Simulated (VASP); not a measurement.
ScCu, 2 atoms in the cell. The structure is trigonal, space group R-3m (No. 166). The conventional cell has a = 4.582 Å, b = 4.582 Å, c = 5.696 Å, α = 90.00°, β = 90.00°, γ = 120.00°. Sc (site symmetry -3m) has 8 Cu at 2.81 to 2.85 Å and 6 Sc at 3.26 Å within 3.7 Å. Within 3.7 Å of Cu (site symmetry -3m) lie 8 Sc at 2.81 to 2.85 Å and 6 Cu at 3.26 Å.  This cell differs from its parent crystal: equal xy, yz and zx shear strains of +1 %.

| Quantity | Value |
| --- | --- |
| Program | VASP 6.6.1 |
| Task | single point |
| Functional | LDA |
| Potentials or basis | VASP PAW LDA potentials, release 64 (Sc_sv, Cu) |
| Cutoff | 520 eV |
| k mesh | 11 × 11 × 11 |
| Occupations | fermi-dirac, width 0.05 eV |
| Spin | no spin polarisation |
| Dipole correction | no |
| Further INCAR settings | ALGO = Normal; EDIFF = 1e-06; NBANDS = 18 |

Potentials or basis: VASP PAW LDA potentials, release 64 (Sc_sv, Cu).

The run is started by

```sh
$ cat potpaw_LDA.64/Sc_sv/POTCAR potpaw_LDA.64/Cu/POTCAR > POTCAR
$ mpirun -np 1 vasp_std > vasp.out
```

Hardware: 1 thread of Oxide Virtual Turin-like Processor, on a shared host.

**Question.** Estimate the wall time of this run.

**Answer.** Run time: 60 s on 1 thread of Oxide Virtual Turin-like Processor, with other jobs on the host, peak memory 0.17 GiB. Counts: scf iterations 13, k points 146.
